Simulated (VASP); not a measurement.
Write the native input for VASP 6.6.1 that does the following.

| Quantity | Value |
| --- | --- |
| Task | single point |
| Functional | PBE |
| Dispersion | D3(BJ) |
| Potentials or basis | VASP PAW PBE potentials, release 64 (O, H, Ag, F) |
| Cutoff | 520 eV |
| k mesh | 1 × 1 × 1 |
| Occupations | fermi-dirac, width 0.02 eV |
| Spin | no spin polarisation |
| Dipole correction | no |
| Further INCAR settings | ALGO = Normal; EDIFF = 1e-06; NBANDS = 49 |

The structure of AgH12O6F lies in POSCAR:

```
AgH12O6F
1.0
    6.0731780000      0.0000000000      0.0000000000
    0.0000000000      6.0731780000      0.0000000000
    0.0000000000      0.0000000000      6.0731780000
O H Ag F
6 12 1 1
Direct
    0.7994167140      0.7237232302      0.8238520261
    0.3200301391      0.8674700462      0.8984752299
    0.6945786868      0.5889009016      0.4326071128
   -0.0466312695      0.9197820317      0.2952490442
    0.3720292736      0.2811542820      0.2466254077
    1.0138843288      0.3370558215      1.0127646514
    0.8780740495      0.8427877464      0.7570665638
    0.7181577751      0.6444072609      0.7048533733
    0.2392487097      0.9423731694      0.7779452537
    0.3240972025      0.7152103890      0.8780575837
    0.7802175401      0.7137284631      0.3598280834
    0.5915683683      0.5307270757      0.3124723168
    0.0931966756      0.9008627773      0.2148298634
    0.0017289136      1.0198778959      0.4211633514
    0.3093602723      0.2608848283      0.3921505347
    0.2481731970      0.2853201405      0.1383954167
    0.9435916418      0.4703303608      0.9538169308
    1.0406742565      0.2558462802      0.8741222470
    0.6452634848      0.0847826295      0.0917312155
    0.1275938232      0.1190645161      0.6272169200
```

One way to write it, as run:

INCAR

```
PREC = Accurate
ENCUT = 520
EDIFF = 1E-6
ISMEAR = -1
SIGMA = 0.02
LREAL = False
LASPH = True
NELM = 120
ALGO = Normal
ISIF = 2
LWAVE = False
LCHARG = True
GGA = PE
IVDW = 12
LELF = True
LVHAR = True
NBANDS = 49
GGA_COMPAT = False
```

KPOINTS

```
Automatic mesh
0
Gamma
  1 1 1
```

Potentials or basis: VASP PAW PBE potentials, release 64 (O, H, Ag, F).

Launch:

```bash
$ cat potpaw_PBE.64/O/POTCAR potpaw_PBE.64/H/POTCAR potpaw_PBE.64/Ag/POTCAR potpaw_PBE.64/F/POTCAR > POTCAR
$ mpirun -np 1 vasp_gam > vasp.out
```

It gave:

```json
{
  "Pressure": "-0.7 GPa",
  "Largest force": "2.425 eV/Å",
  "Dispersion energy per atom": "-0.046 eV"
}
```

Caveat: the k points lie up to 1.03 Å⁻¹ apart, too coarse for converged energies, forces and pressures; the atoms stand as in a frame of molecular dynamics.

Wall time 19 s on 1 thread of Intel Xeon 8481C, on a shared host, peak memory 0.32 GiB.
